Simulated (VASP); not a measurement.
Wanted: the native input for a VASP 6.6.1 run.

* Task: electric field gradients
* Functional: r2SCAN
* Potentials or basis: VASP PAW PBE potentials, release 64 (Al)
* Cutoff: 520 eV
* k mesh: 9 × 9 × 9
* Occupations: fermi-dirac, width 0.08 eV
* Spin: no spin polarisation
* Dipole correction: no
* Further INCAR settings: ALGO = Normal; EDIFF = 1e-08; NBANDS = 10

Al:

```
Al
1.0
     0.00000    3.02335    3.02335
     3.02335    0.00000    3.02335
     3.02335    3.02335    0.00000
Al
2
Direct
  0.00000 0.00000 0.00000
  0.25000 0.25000 0.25000
```

These files were run (other wordings do the same):

POSCAR

```
Al
1.0
    0.0000000000      3.0233478945      3.0233478945
    3.0233478945      0.0000000000      3.0233478945
    3.0233478945      3.0233478945      0.0000000000
Al
2
Direct
    0.0000000000      0.0000000000      0.0000000000
    0.2500000000      0.2500000000      0.2500000000
```

INCAR.step1

```
SYSTEM = Al
PREC = Accurate
ENCUT = 520
ISMEAR = -1
SIGMA = 0.08
LREAL = .FALSE.
LASPH = .TRUE.
NELM = 60
NBANDS = 10
GGA = PE
ALGO = Normal
EDIFF = 1E-4
LWAVE = .TRUE.
LCHARG = .FALSE.
```

INCAR.step2

```
SYSTEM = Al
PREC = Accurate
ENCUT = 520
EDIFF = 1E-8
ISMEAR = -1
SIGMA = 0.08
LREAL = .FALSE.
LASPH = .TRUE.
NELM = 60
ALGO = Normal
ISIF = 2
LWAVE = .FALSE.
LCHARG = .FALSE.
METAGGA = R2SCAN
LMIXTAU = .TRUE.
LEFG = .TRUE.
NBANDS = 10
ISTART = 1
```

KPOINTS

```
Automatic mesh
0
G
  9 9 9
  0 0 0
```

Potentials or basis: VASP PAW PBE potentials, release 64 (Al).

The run is started by

```bash
$ cat potpaw_PBE.64/Al/POTCAR > POTCAR
$ cp INCAR.step1 INCAR
$ mpirun -np 1 vasp_std > vasp.out
$ cp INCAR.step2 INCAR
$ mpirun -np 1 vasp_std > vasp.out
```

Results of the run:

```
Pressure               : -0.5 GPa
Band gap on the k mesh : zero (band 3 reaches 4.95 eV, above the bottom of band 4 at 1.67 eV)
```

Caveat: without QUAD_EFG the Cq values of the log hold for a quadrupole moment of 1 mb, not for the nuclei; the PAW data sets were made with another functional, which shifts forces and pressure a little.

It took 52 s on 1 thread of Intel(R) Xeon(R) Platinum 8488C (Sapphire Rapids) (shared host), peak memory 0.18 GiB.
